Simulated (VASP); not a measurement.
# TaSe2 in VASP: notebook, part 2 of 2

VASP 6.6.1. The steps go on from the part before.

### 3 Single point, PBE

INCAR

```
PREC = Accurate ; ENCUT = 400
EDIFF = 1E-6 ; ISMEAR = 0
SIGMA = 0.05 ; LREAL = F
LASPH = T ; NELM = 120
ALGO = Normal ; ISIF = 2
LWAVE = F ; LCHARG = F
LDIPOL = T ; IDIPOL = 3
DIPOL = 0.5 0.5 0.500 ; GGA = PE
NBANDS = 18 ; GGA_COMPAT = F
NELMDL = -8
```

KPOINTS

```
regular mesh
0
Gamma
  6 6 1
```

POSCAR

```
TaSe2
1.0
    3.4711798160      0.0000000000      0.0000000000
   -1.7355899080      3.0061299010      0.0000000000
    0.0000000000      0.0000000000     26.7041870120
Se Ta
2 1
Direct
    0.3333333333      0.6666666667      0.4372365557
    0.3333333333      0.6666666667      0.5627634443
    0.6666666667      0.3333333333      0.5000000000
```

Potentials or basis: VASP PAW PBE potentials, release 64 (Se, Ta_pv).

Started as:

```bash
$ cat potpaw_PBE.64/Se/POTCAR potpaw_PBE.64/Ta_pv/POTCAR > POTCAR
$ mpirun -np 1 vasp_std > vasp.out
```

OUTCAR:

```text
PREC = Accurate
   ENCUT = 400
   EDIFF = 1E-6
   ISMEAR = 0
   LREAL = F
   LASPH = T
   NELM = 120
   ISIF = 2
   GGA = PE
   NELMDL = -8

 ion  position               nearest neighbor table
   1  0.333  0.667  0.437-   3 2.61   3 2.61   3 2.61
   2  0.333  0.667  0.563-   3 2.61   3 2.61   3 2.61
   3  0.667  0.333  0.500-   1 2.61   2 2.61   1 2.61   2 2.61   1 2.61   2 2.61

  LATTYP: Found a hexagonal cell.
 ALAT       =     3.4711798160
 C/A-ratio  =     7.6931154327

  Lattice vectors:
[... 325 lines left out ...]

  FORCE on cell =-STRESS in cart. coord.  units (eV):
  Direction    XX          YY          ZZ          XY          YZ          ZX
  --------------------------------------------------------------------------------------
  -------------------------------------------------------------------------------------
  Total        0.0190688      0.0190688      0.1275585     -0.0000000      0.0000000     -0.0000000
  in kB        0.1096402      0.1096402      0.7334250     -0.0000000      0.0000000     -0.0000000
  external PRESSURE =       0.3175685 kB  Pullay stress =       0.0000000 kB

 VOLUME and BASIS-vectors are now :
 -----------------------------------------------------------------------------
  energy-cutoff  :      400.00
  volume of cell :      278.65
      direct lattice vectors                 reciprocal lattice vectors
     3.471179816  0.000000000  0.000000000     0.288086487  0.166326811  0.000000000
    -1.735589908  3.006129901  0.000000000     0.000000000  0.332653622  0.000000000
     0.000000000  0.000000000 26.704187012     0.000000000  0.000000000  0.037447311

 POSITION                                       TOTAL-FORCE (eV/Angst)
 -----------------------------------------------------------------------------------
     -0.00000      2.00409     11.67605         0.000000     -0.000000     -0.044965
     -0.00000      2.00409     15.02814         0.000000      0.000000      0.044965
      1.73559      1.00204     13.35209        -0.000000      0.000000      0.000000
 -----------------------------------------------------------------------------------
    total drift:                               -0.000000      0.000000     -0.000000

  FREE ENERGIE OF THE ION-ELECTRON SYSTEM (eV)
  ---------------------------------------------------
  free  energy   TOTEN  =       -21.2525720395 eV

  energy  without entropy=      -21.2450542262  energy(sigma->0) =      -21.24881313

 vacuum level on the upper side and lower side of the slab         2.230         2.230
```

OSZICAR:

```text
N       E                     dE             d eps       ncg     rms          rms(c)
DAV:   1     0.118025336133E+03    0.11803E+03   -0.89519E+03   316   0.748E+02
DAV:   2    -0.100662312515E+02   -0.12809E+03   -0.12664E+03   334   0.173E+02
DAV:   3    -0.222832978812E+02   -0.12217E+02   -0.12053E+02   372   0.524E+01
[... 17 lines left out ...]
DAV:  21    -0.212525539707E+02   -0.36365E-04   -0.15972E-06   256   0.327E-03    0.130E-03
DAV:  22    -0.212525665449E+02   -0.12574E-04   -0.45919E-07   264   0.216E-03    0.132E-03
DAV:  23    -0.212525702473E+02   -0.37023E-05   -0.11992E-07   246   0.111E-03    0.560E-04
DAV:  24    -0.212525716968E+02   -0.14496E-05   -0.38548E-08   226   0.693E-04    0.142E-04
DAV:  25    -0.212525720395E+02   -0.34265E-06   -0.60322E-09   174   0.251E-04
   1 F= -.21252572E+02 E0= -.21248813E+02  d E =-.751781E-02
```

Run time: 72 s. Hardware: 1 thread of Intel Xeon Platinum 8259CL at 2.50GHz (Skylake/Cascade Lake), shared host; peak memory 0.3 GiB.

Results:

- Free energy: -21.2526 eV
- Largest force: 0.045 eV/Å

Forces in eV/Å, atoms in the order of the input:
```
Se   0.000  0.000 -0.045
Se   0.000  0.000  0.045
Ta   0.000  0.000  0.000
```

Caveat: spin-orbit coupling is left out, which moves the levels of the heavy elements.

### 4 Single point, PBE

This run uses another cell than the first one, of 42.96 Å³/atom, 0.463 times its volume.

INCAR

```
SYSTEM = TaSe2
ALGO = Normal
DIPOL = 0.5 0.5 0.500
EDIFF = 1E-6
ENCUT = 400
GGA = PE
GGA_COMPAT = .FALSE.
IDIPOL = 3
ISIF = 2
ISMEAR = 0
LASPH = .TRUE.
LCHARG = .TRUE.
LDIPOL = .TRUE.
LELF = .TRUE.
LREAL = .FALSE.
LVACPOTAV = .TRUE.
LVHAR = .TRUE.
LWAVE = .FALSE.
NBANDS = 18
NELM = 120
NELMDL = -8
PREC = Accurate
SIGMA = 0.05
```

KPOINTS

```
k-points
0
G
  12 12 1
  0 0 0
```

POSCAR

```
TaSe2
1.0
    3.4711798160      0.0000000000      0.0000000000
   -1.7355899080      3.0061299010      0.0000000000
    0.0000000000      0.0000000000     12.3520935060
Se Ta
2 1
Direct
    0.3333333333      0.6666666667      0.3643107136
    0.3333333333      0.6666666667      0.6356892864
    0.6666666667      0.3333333333      0.5000000000
```

Started as:

```bash
$ cat potpaw_PBE.64/Se/POTCAR potpaw_PBE.64/Ta_pv/POTCAR > POTCAR
$ mpirun -np 1 vasp_std > vasp.out
```

Run time: 54 s. Hardware: 1 thread of Intel Xeon Platinum 8259CL at 2.50GHz (Skylake/Cascade Lake), shared host; peak memory 0.21 GiB.

It converged, with:

* Free energy: -21.2563 eV
* Largest force: 0.030 eV/Å

Forces in eV/Å, atoms in the order of the input:
```
Se   0.000  0.000 -0.030
Se   0.000  0.000  0.030
Ta   0.000  0.000  0.000
```

Levels at points of the mesh, in eV from the Fermi level:
```csv
k point,band 9,band 10,band 11,band 12,band 13,band 14
"(0.00, 0.00, 0.00)",-1.52,-0.86,-0.86,0.72,3.19,3.19
"(0.50, 0.00, 0.00)",-2.46,-1.49,-0.91,-0.32,3.10,3.43
```

Caveat: spin-orbit coupling is left out, which moves the levels of the heavy elements.
